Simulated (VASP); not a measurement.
# Fe (Im-3m) in VASP: a series of runs

Runs on Fe. Level: PBE. Tasks: single point.

Everything below comes from runs of VASP 6.6.1. Logs are shortened: lines on timing, memory, paths and dates and some standing lists are left out, and cuts for length are marked.

## (1) The cell of the first run

The structure is cubic, space group Im-3m (No. 229). The conventional cell has a = 2.722 Å, b = 2.722 Å, c = 2.722 Å, α = 90.00°, β = 90.00°, γ = 90.00°. Within 3.1 Å of Fe (site symmetry m-3m) lie 14 Fe at 2.36 to 2.72 Å.

## (2) Single point, PBE

INCAR

```
SYSTEM = Fe
ALGO = Normal ; EDIFF = 1E-6
ENCUT = 600 ; GGA = PE
GGA_COMPAT = .False. ; ISIF = 2
ISMEAR = -1 ; LASPH = .True.
LCHARG = .False. ; LREAL = .False.
LWAVE = .False. ; NBANDS = 10
NELM = 120 ; PREC = Accurate
SIGMA = 0.06122561905347299
```

KPOINTS

```
k-points
0
Gamma
  19 19 19
  0 0 0
```

POSCAR

```
Fe
1.0
   -1.3610959496      1.3610959496      1.3610959496
    1.3610959496     -1.3610959496      1.3610959496
    1.3610959496      1.3610959496     -1.3610959496
Fe
1
Direct
    0.0000000000      0.0000000000      0.0000000000
```

Potentials or basis: VASP PAW PBE potentials, release 64 (Fe).

The run is started by

```
$ cat potpaw_PBE.64/Fe/POTCAR > POTCAR
$ mpirun -np 1 vasp_std > vasp.out
```

OUTCAR:

```text
SYSTEM = Fe
   EDIFF = 1E-6
   ENCUT = 600
   GGA = PE
   ISIF = 2
   ISMEAR = -1
   LASPH = .True.
   LREAL = .False.
   NELM = 120
   PREC = Accurate

 ion  position               nearest neighbor table
   1  0.000  0.000  0.000-

  LATTYP: Found a body centered cubic cell.
 ALAT       =     2.7221918992

  Lattice vectors:

 A1 = (  -1.3610959496,   1.3610959496,   1.3610959496)
 A2 = (   1.3610959496,  -1.3610959496,   1.3610959496)
 A3 = (   1.3610959496,   1.3610959496,  -1.3610959496)

Analysis of symmetry for initial positions (statically):
=====================================================================
 Subroutine PRICEL returns:
 Original cell was already a primitive cell.

 Routine SETGRP: Setting up the symmetry group for a
 body centered cubic supercell.

 Subroutine GETGRP returns: Found 48 space group operations
 (whereof 48 operations were pure point group operations)
 out of a pool of 48 trial point group operations.

The static configuration has the point symmetry O_h .

Analysis of symmetry for dynamics (positions and initial velocities):
=====================================================================
 Subroutine PRICEL returns:
 Original cell was already a primitive cell.

 Routine SETGRP: Setting up the symmetry group for a
 body centered cubic supercell.

 Subroutine GETGRP returns: Found 48 space group operations
 (whereof 48 operations were pure point group operations)
 out of a pool of 48 trial point group operations.

The dynamic configuration has the point symmetry O_h .

 Subroutine INISYM returns: Found 48 space group operations
 (whereof 48 operations are pure point group operations),
 and found     1 'primitive' translations

----------------------------------------------------------------------------------------

                                     Primitive cell

  volume of cell :      10.0862

  direct lattice vectors                    reciprocal lattice vectors
    -1.361095950  1.361095950  1.361095950     0.000000000  0.367351031  0.367351031
     1.361095950 -1.361095950  1.361095950     0.367351031  0.000000000  0.367351031
     1.361095950  1.361095950 -1.361095950     0.367351031  0.367351031  0.000000000

  length of vectors
     2.357487339  2.357487339  2.357487339     0.519512810  0.519512810  0.519512810

  position of ions in fractional coordinates (direct lattice)
     0.000000000  0.000000000  0.000000000

  ion indices of the primitive-cell ions
   primitive index   ion index
                 1           1

----------------------------------------------------------------------------------------

 KPOINTS: k-points

Automatic generation of k-mesh.
 Grid dimensions read from file:
 generate k-points for:   19   19   19

 Generating k-lattice:

  Cartesian coordinates                     Fractional coordinates (reciprocal lattice)
     0.000000000  0.019334265  0.019334265     0.052631579  0.000000000  0.000000000
     0.019334265  0.000000000  0.019334265     0.000000000  0.052631579  0.000000000
     0.019334265  0.019334265  0.000000000     0.000000000  0.000000000  0.052631579

  Length of vectors
     0.027342779  0.027342779  0.027342779

  Shift w.r.t. Gamma in fractional coordinates (k-lattice)
     0.000000000  0.000000000  0.000000000

 Subroutine IBZKPT returns following result:
 ===========================================

 Found    220 irreducible k-points:

 Following reciprocal coordinates:
            Coordinates               Weight
  0.000000  0.000000  0.000000      1.000000
  0.052632  0.000000  0.000000     12.000000
  0.105263  0.000000  0.000000     12.000000
  0.157895  0.000000  0.000000     12.000000
  0.210526  0.000000  0.000000     12.000000
  0.263158  0.000000  0.000000     12.000000
[... 16 lines left out ...]
  0.263158  0.105263 -0.000000     48.000000
  0.315789  0.105263  0.000000     48.000000
 [... further k-points ...]
   k-points           NKPTS =    220   k-points in BZ     NKDIM =    220   number of bands    NBANDS=     10
   number of dos      NEDOS =    301   number of ions     NIONS =      1
   total plane-waves  NPLWV =   8000
   dimension x,y,z NGX =    20 NGY =   20 NGZ =   20
   dimension x,y,z NGXF=    40 NGYF=   40 NGZF=   40
   ions per type =               1
   NGX,Y,Z   is equivalent  to a cutoff of  14.10, 14.10, 14.10 a.u.
   NGXF,Y,Z  is equivalent  to a cutoff of  28.21, 28.21, 28.21 a.u.
 SYSTEM =  Fe
   PREC   = accura    normal or accurate (medium, high low for compatibility)
   ISTART =      0    job   : 0-new  1-cont  2-samecut
   ICHARG =      2    charge: 1-file 2-atom 10-const
   ISPIN  =      1    spin polarized calculation?
   LNONCOLLINEAR =      F non collinear calculations
   LSORBIT =      F    spin-orbit coupling
   LASPH  =      T    aspherical Exc in radial PAW
   ENCUT  =  600.0 eV  44.10 Ry    6.64 a.u.   4.71  4.71  4.71*2*pi/ulx,y,z
   NELM   =    120;   NELMIN=  2; NELMDL= -5     # of ELM steps
   EDIFF  = 0.1E-05   stopping-criterion for ELM
   LREAL  =      F    real-space projection
   EDIFFG = 0.1E-04   stopping-criterion for IOM
   NSW    =      0    number of steps for IOM
   IBRION =     -1    ionic relax: 0-MD 1-quasi-New 2-CG
   NFREE  =      0    steps in history (QN), initial steepest desc. (CG)
   ISIF   =      2    stress and relaxation
   ISYM   =      2    0-nonsym 1-usesym 2-fastsym
   POTIM  = 0.5000    time-step for ionic-motion
   TEBEG  =    0.0;   TEEND  =   0.0 temperature during run
   PSTRESS=    0.0 pullay stress
   NELECT =       8.0000    total number of electrons
   NUPDOWN=      -1.0000    fix difference up-down
   EMIN   =  10.00;   EMAX   =-10.00  energy-range for DOS
   EFERMI =   0.00;   METHOD = LEGACY
   ISMEAR =    -1;   SIGMA  =   0.06  broadening in eV -4-tet -1-fermi 0-gaus
   EFERMI_NEDOS =   21; number of points for ismear=-14 and -15
   IALGO  =     38    algorithm
   IMIX   =      4    mixing-type and parameters
     AMIX     =   0.40;   BMIX     =  1.00
     AMIX_MAG =   1.60;   BMIX_MAG =  1.00
  volume/ion in A,a.u.               =      10.09        68.06
  Fermi-wavevector in a.u.,A,eV,Ry     =   1.515407  2.863705 31.245232  2.296460
  Thomas-Fermi vector in A             =   2.624935
   LORBIT       =      0    0 simple, 1 ext, 2 COOP (PROOUT), +10 PAW based schemes
   GGA     = PE    functional components
   LHFCALC =     F    Hartree Fock is set to
   AEXX    =    0.0000 exact exchange contribution
   IVDW    =     0    specifies the selected vdW correction
   LEPSILON=     F    determine dielectric tensor
   LRPA    =     F    only Hartree local field effects (RPA)
 non-spin polarized calculation
  energy-cutoff  :      600.00
  volume of cell :       10.09
 maximum number of plane-waves:       370
   NGX =  9   NGY =  9   NGZ =  9

 number of electron       8.0000000 magnetization

 Free energy of the ion-electron system (eV)
  ---------------------------------------------------
  ext. energy  EPLUGINS =         0.00000000
  ---------------------------------------------------
  free energy    TOTEN  =        -7.77071151 eV

  energy without entropy =       -7.73209148  energy(sigma->0) =       -7.75140150

 E-fermi :   7.1872     XC(G=0): -13.8466

 val. band max:        7.1863834882   @ k =   0.3684   0.2632   0.0000
 cond. band min:       7.1933128607   @ k =   0.2105   0.0000   0.0000
 fundamental gap:      0.0069293724
 Fermi energy:         7.1871926697

 k-point     1 :       0.0000    0.0000    0.0000
  band No.  band energies     occupation
      1      -1.9456      2.00000
      2       5.2895      2.00000
      3       5.2895      2.00000
      4       5.2895      2.00000
      5       7.1289      1.44338
      6       7.1289      1.44337
      7      33.2377      0.00000
      8      33.2377      0.00000
      9      33.2377      0.00000
     10      39.3063      0.00000

 k-point     2 :       0.0526    0.0000    0.0000
  band No.  band energies     occupation
      1      -1.8188      2.00000
      2       5.2488      2.00000
      3       5.2849      2.00000
      4       5.3651      2.00000
      5       7.0852      1.68197
      6       7.1321      1.42200
      7      32.5571      0.00000
      8      33.1033      0.00000
      9      33.2092      0.00000
     10      38.9242      0.00000

 k-point     3 :       0.1053    0.0000    0.0000
  band No.  band energies     occupation
      1      -1.4460      2.00000
      2       5.1322      2.00000
      3       5.2612      2.00000
      4       5.5870      2.00000
      5       6.9785      1.93599
      6       7.1426      1.34889
      7      30.9126      0.00000
      8      32.6108      0.00000
      9      33.1341      0.00000
     10      38.4963      0.00000

 k-point     4 :       0.1579    0.0000    0.0000
  band No.  band energies     occupation
      1      -0.8522      2.00000
      2       4.9554      2.00000
      3       5.1980      2.00000
      4       5.9405      2.00000
      5       6.8709      1.98865
      6       7.1625      1.19923
      7      28.7770      0.00000
      8      31.7017      0.00000
      9      33.0350      0.00000
     10      37.1190      0.00000

 k-point     5 :       0.2105    0.0000    0.0000
  band No.  band energies     occupation
      1      -0.0898      2.00000
      2       4.7409      2.00000
      3       5.1029      2.00000
      4       6.4002      1.99999
      5       6.8250      1.99463
      6       7.1933      0.95006
      7      26.3998      0.00000
      8      30.5505      0.00000
      9      32.9333      0.00000
     10      35.2967      0.00000

 k-point     6 :       0.2632    0.0000    0.0000
  band No.  band energies     occupation
      1       0.7383      2.00000
      2       4.5141      2.00000
      3       5.0692      2.00000
      4       6.8574      1.99088
      5       6.9288      1.97103
      6       7.2348      0.62946
      7      23.9435      0.00000
      8      29.3771      0.00000
      9      32.8424      0.00000
     10      33.6208      0.00000

 k-point     7 :       0.3158    0.0000    0.0000
  band No.  band energies     occupation
      1       1.4494      2.00000
      2       4.2996      2.00000
      3       5.2882      2.00000
      4       6.9429      1.96367
      5       7.2836      0.34327
      6       7.4764      0.01760
      7      21.5365      0.00000
      8      28.3233      0.00000
      9      32.1482      0.00000
     10      32.7687      0.00000

 k-point     8 :       0.3684    0.0000    0.0000
  band No.  band energies     occupation
      1       1.8619      2.00000
      2       4.1189      2.00000
      3       5.9134      2.00000
      4       7.0484      1.81214
      5       7.3326      0.17017
      6       7.9810      0.00000
      7      19.3090      0.00000
      8      27.4728      0.00000
      9      30.9460      0.00000
     10      32.7138      0.00000

 k-point     9 :       0.4211    0.0000    0.0000
  band No.  band energies     occupation
      1       2.0043      2.00000
      2       3.9889      2.00000
      3       6.7603      1.99813
      4       7.1792      1.06554
      5       7.3729      0.09194
      6       8.3732      0.00000
      7      17.4505      0.00000
      8      26.8782      0.00000
      9      30.0870      0.00000
     10      32.6778      0.00000
[... 118 lines left out ...]
 k-point    19 :       0.4737    0.0526    0.0000
  band No.  band energies     occupation
      1       2.0989      2.00000
      2       3.9252      2.00000
      3       6.9057      1.98004
      4       7.1019      1.60204
      5       7.7856      0.00011
      6       9.0821      0.00000
      7      16.1477      0.00000
      8      26.1484      0.00000
      9      29.0101      0.00000
     10      33.2008      0.00000

 k-point    20 :       0.1053    0.1053    0.0000
  band No.  band energies     occupation
      1      -0.5078      2.00000
      2       4.9395      2.00000
      3       5.0234      2.00000
      4       6.2046      2.00000
      5       6.7753      1.99761
      6       7.2223      0.72058
      7      28.4118      0.00000
      8      29.7856      0.00000
      9      33.8694      0.00000
     10      35.1240      0.00000

 k-point    21 :       0.1579    0.1053    0.0000
  band No.  band energies     occupation
      1       0.2353      2.00000
      2       4.7483      2.00000
      3       4.8800      2.00000
      4       6.6899      1.99941
      5       6.7248      1.99895
      6       7.2884      0.32145
      7      26.4388      0.00000
      8      28.3878      0.00000
      9      33.3408      0.00000
     10      34.1054      0.00000

 k-point    22 :       0.2105    0.1053    0.0000
  band No.  band energies     occupation
      1       1.0482      2.00000
      2       4.5215      2.00000
      3       4.7995      2.00000
      4       6.7379      1.99870
      5       7.2366      0.61689
      6       7.4020      0.05812
      7      24.1006      0.00000
      8      27.2943      0.00000
      9      31.8768      0.00000
     10      34.1073      0.00000

 k-point    23 :       0.2632    0.1053   -0.0000
  band No.  band energies     occupation
      1       1.7528      2.00000
      2       4.3112      2.00000
      3       4.9065      2.00000
      4       6.8311      1.99406
      5       7.3909      0.06932
      6       7.9600      0.00001
      7      21.7155      0.00000
      8      26.3865      0.00000
      9      30.6129      0.00000
     10      34.0717      0.00000

 k-point    24 :       0.3158    0.1053    0.0000
  band No.  band energies     occupation
      1       2.1550      2.00000
      2       4.1427      2.00000
      3       5.3151      2.00000
      4       6.9545      1.95628
      5       7.4781      0.01714
      6       8.6431      0.00000
      7      19.4687      0.00000
      8      25.6603      0.00000
      9      29.5963      0.00000
     10      34.0279      0.00000

 [... further k-points ...]
[... 5 lines left out ...]
  --------------------------------------------------------------------------------------
  -------------------------------------------------------------------------------------
  Total        0.7028093      0.7028093      0.7028093      0.0000000      0.0000000      0.0000000
  in kB      111.6405203    111.6405203    111.6405203      0.0000000      0.0000000      0.0000000
  external PRESSURE =     111.6405203 kB  Pullay stress =       0.0000000 kB

 VOLUME and BASIS-vectors are now :
 -----------------------------------------------------------------------------
  energy-cutoff  :      600.00
  volume of cell :       10.09
      direct lattice vectors                 reciprocal lattice vectors
    -1.361095950  1.361095950  1.361095950     0.000000000  0.367351031  0.367351031
     1.361095950 -1.361095950  1.361095950     0.367351031  0.000000000  0.367351031
     1.361095950  1.361095950 -1.361095950     0.367351031  0.367351031  0.000000000

 POSITION                                       TOTAL-FORCE (eV/Angst)
 -----------------------------------------------------------------------------------
      0.00000      0.00000      0.00000        -0.000000      0.000000     -0.000000
 -----------------------------------------------------------------------------------
    total drift:                                0.000000     -0.000000      0.000000

  FREE ENERGIE OF THE ION-ELECTRON SYSTEM (eV)
  ---------------------------------------------------
  free  energy   TOTEN  =        -7.7707115137 eV

  energy  without entropy=       -7.7320914849  energy(sigma->0) =       -7.75140150
```

Wall time 24 s (1 thread of AMD EPYC 7R43 (Zen 3), shared host); peak memory 0.11 GiB.

What came out:

```yaml
Free_energy: -7.7707 eV
Pressure: 11.2 GPa
Band_gap_on_the_k_mesh: zero (bands 4 and 5 overlap by 2.25 eV)
```

Levels at points of the mesh, in eV from the Fermi level:
```
           k point  band 2  band 3  band 4  band 5  band 6  band 7
(0.00, 0.00, 0.00)   -1.90   -1.90   -1.90   -0.06   -0.06   26.05
```

Caveat: the cell stands under pressure; the run has no spin polarisation. Spin polarisation is off, so any magnetic state and its effect on volume and gap are missing.

## (3) Single point, PBE

This run uses another cell than the first one, of 10.93 Å³/atom.

INCAR

```
SYSTEM = Fe
PREC = Accurate
ENCUT = 600
EDIFF = 1E-6
ISMEAR = -1
SIGMA = 0.06122561905347299
LREAL = .False.
LASPH = .True.
NELM = 120
ALGO = Normal
ISIF = 2
LWAVE = .False.
LCHARG = .False.
GGA = PE
NBANDS = 10
GGA_COMPAT = .False.
```

KPOINTS

```
Automatic mesh
0
Gamma
  19 19 19
  0 0 0
```

POSCAR

```
Fe
1.0
   -1.3979000176      1.3979000176      1.3979000176
    1.3979000176     -1.3979000176      1.3979000176
    1.3979000176      1.3979000176     -1.3979000176
Fe
1
Direct
    0.0000000000      0.0000000000      0.0000000000
```

Potentials or basis: VASP PAW PBE potentials, release 64 (Fe).

The run is started by

```
$ cat potpaw_PBE.64/Fe/POTCAR > POTCAR
$ mpirun -np 1 vasp_std > vasp.out
```

It took 23 s on 1 thread of AMD EPYC 7R43 (Zen 3), shared host; peak memory 0.11 GiB.

It converged, with:

```yaml
Free_energy: -7.7695 eV
Pressure: -10.1 GPa
Band_gap_on_the_k_mesh: zero (bands 4 and 5 overlap by 1.98 eV)
```

Levels at points of the mesh, in eV from the Fermi level:
| k point | band 1 | band 2 | band 3 | band 4 | band 5 | band 6 | band 7 | band 8 | band 9 |
| --- | --- | --- | --- | --- | --- | --- | --- | --- | --- |
| (0.00, 0.00, 0.00) | -8.65 | -1.69 | -1.69 | -1.69 | -0.04 | -0.04 | 25.25 | 25.25 | 25.25 |

Caveat: the cell stands under tension; the run has no spin polarisation.
